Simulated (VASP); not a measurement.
# Ca (Im-3m) in VASP: further runs, part 2 of 2

VASP 6.6.1. Earlier steps stand in the parts before.

## (4) Single point, r2SCAN

POSCAR reads:

```
Ca
1.0
   -2.2400000000      2.2400000000      2.2400000000
    2.2400000000     -2.2400000000      2.2400000000
    2.2400000000      2.2400000000     -2.2400000000
Ca
1
Direct
    0.0000000000      0.0000000000      0.0000000000
```

INCAR.step1 reads:

```
  PREC = Accurate
  ENCUT = 550
  ISMEAR = -1
  SIGMA = 0.05
  LREAL = F
  LASPH = T
  NELM = 120
  NBANDS = 11
  GGA = PE
  ALGO = Normal
  EDIFF = 1E-5
  LWAVE = T
  LCHARG = F
  GGA_COMPAT = F
```

INCAR.step2 reads:

```
  PREC = Accurate
  ENCUT = 550
  EDIFF = 1E-6
  ISMEAR = -1
  SIGMA = 0.05
  LREAL = F
  LASPH = T
  NELM = 120
  ALGO = Normal
  ISIF = 2
  LWAVE = F
  LCHARG = F
  METAGGA = R2SCAN
  LMIXTAU = T
  NBANDS = 11
  ISTART = 1
  GGA_COMPAT = F
```

KPOINTS reads:

```
Automatic mesh
0
Gamma
  10 10 10
  0.5 0.5 0.5
```

Potentials or basis: VASP PAW PBE potentials, release 64 (Ca_sv).

Launch:

```bash
cat potpaw_PBE.64/Ca_sv/POTCAR > POTCAR
cp INCAR.step1 INCAR
mpirun -np 1 vasp_std > vasp.out
cp INCAR.step2 INCAR
mpirun -np 1 vasp_std > vasp.out
```

OUTCAR:

```text
PREC = Accurate
   ENCUT = 550
   EDIFF = 1E-6
   ISMEAR = -1
   LREAL = F
   LASPH = T
   NELM = 120
   ISIF = 2
   METAGGA = R2SCAN
   ISTART = 1

 ion  position               nearest neighbor table
   1  0.000  0.000  0.000-

  LATTYP: Found a body centered cubic cell.
 ALAT       =     4.4800000000

  Lattice vectors:

 A1 = (  -2.2400000000,   2.2400000000,   2.2400000000)
 A2 = (   2.2400000000,  -2.2400000000,   2.2400000000)
 A3 = (   2.2400000000,   2.2400000000,  -2.2400000000)

Analysis of symmetry for initial positions (statically):
=====================================================================
 Subroutine PRICEL returns:
 Original cell was already a primitive cell.

 Routine SETGRP: Setting up the symmetry group for a
 body centered cubic supercell.

 Subroutine GETGRP returns: Found 48 space group operations
 (whereof 48 operations were pure point group operations)
 out of a pool of 48 trial point group operations.

The static configuration has the point symmetry O_h .

[... 163 lines left out ...]
 Fermi energy:         1.7877043470

 k-point     1 :       0.0500    0.0500    0.0500
  band No.  band energies     occupation
      1     -42.1875      2.00000
      2     -22.2400      2.00000
      3     -22.2237      2.00000
      4     -22.2237      2.00000
      5      -2.1451      2.00000
      6       4.1989      0.00000
      7       4.1989      0.00000
      8       4.5936      0.00000
      9       5.3324      0.00000
     10       5.3324      0.00000
     11      11.9019      0.00000
[... 309 lines left out ...]
 k-point    24 :       0.2500    0.1500    0.1500
  band No.  band energies     occupation
      1     -42.1777      2.00000
      2     -22.3156      2.00000
      3     -22.2620      2.00000
      4     -22.2442      2.00000
      5       0.7774      2.00000
      6       2.4697      0.00000
      7       2.8369      0.00000
      8       5.5641      0.00000
      9       5.6620      0.00000
     10       6.6216      0.00000
     11       7.0277      0.00000

 [... further k-points ...]

------------------------ aborting loop because EDIFF is reached ----------------------------------------

  FORCE on cell =-STRESS in cart. coord.  units (eV):
  Direction    XX          YY          ZZ          XY          YZ          ZX
  --------------------------------------------------------------------------------------
  -------------------------------------------------------------------------------------
  Total       -0.1655297     -0.1655297     -0.1655297      0.0000000      0.0000000     -0.0000000
  in kB       -5.8990544     -5.8990544     -5.8990544      0.0000000      0.0000000     -0.0000000
  external PRESSURE =      -5.8990544 kB  Pullay stress =       0.0000000 kB

 VOLUME and BASIS-vectors are now :
 -----------------------------------------------------------------------------
  energy-cutoff  :      550.00
  volume of cell :       44.96
      direct lattice vectors                 reciprocal lattice vectors
    -2.240000000  2.240000000  2.240000000     0.000000000  0.223214286  0.223214286
     2.240000000 -2.240000000  2.240000000     0.223214286  0.000000000  0.223214286
     2.240000000  2.240000000 -2.240000000     0.223214286  0.223214286  0.000000000

 POSITION                                       TOTAL-FORCE (eV/Angst)
 -----------------------------------------------------------------------------------
      0.00000      0.00000      0.00000         0.000000      0.000000      0.000000
 -----------------------------------------------------------------------------------
    total drift:                                0.000000     -0.000000      0.000000

  FREE ENERGIE OF THE ION-ELECTRON SYSTEM (eV)
  ---------------------------------------------------
  free  energy   TOTEN  =        -7.0185583785 eV

  energy  without entropy=       -7.0067645459  energy(sigma->0) =       -7.01266146
```

It took 59 s on 1 thread of AMD EPYC 7R13 (Zen 3), shared host; peak memory 0.15 GiB.

Results:

* Free energy: -7.0186 eV
* Pressure: -0.6 GPa
* Band gap on the k mesh: zero (bands 5 and 6 overlap by 0.55 eV)

Levels at points of the mesh, in eV from the Fermi level:
| k point | band 3 | band 4 | band 5 | band 6 | band 7 | band 8 |
| --- | --- | --- | --- | --- | --- | --- |
| (0.05, 0.05, 0.05) | -24.01 | -24.01 | -3.93 | 2.41 | 2.41 | 2.81 |

Caveat: the PAW data sets were made with another functional, which shifts forces and pressure a little.

## (5) The runs side by side

```csv
level,k mesh,cutoff (eV),gap on the mesh (eV),pressure (GPa)
PBEsol,10 × 10 × 10,500,none,-1.5
r2SCAN,10 × 10 × 10,550,none,-0.6
r2SCAN,"10 × 10 × 10, shifted",550,none,-0.6
```

Alike in all rows: task single point; potentials or basis VASP PAW PBE potentials, release 64 (Ca_sv); no spin polarisation; cell as given; smearing fermi-dirac 0.05 eV.

The pressure there spans -1.5 GPa (PBEsol) to -0.6 GPa (r2SCAN); a positive pressure means that this level wants a larger cell, a negative one a smaller.

Caveats: the PAW data sets were made with another functional, which shifts forces and pressure a little.

Total energies depend on the potentials used, so only differences within one code and one set of settings carry meaning.
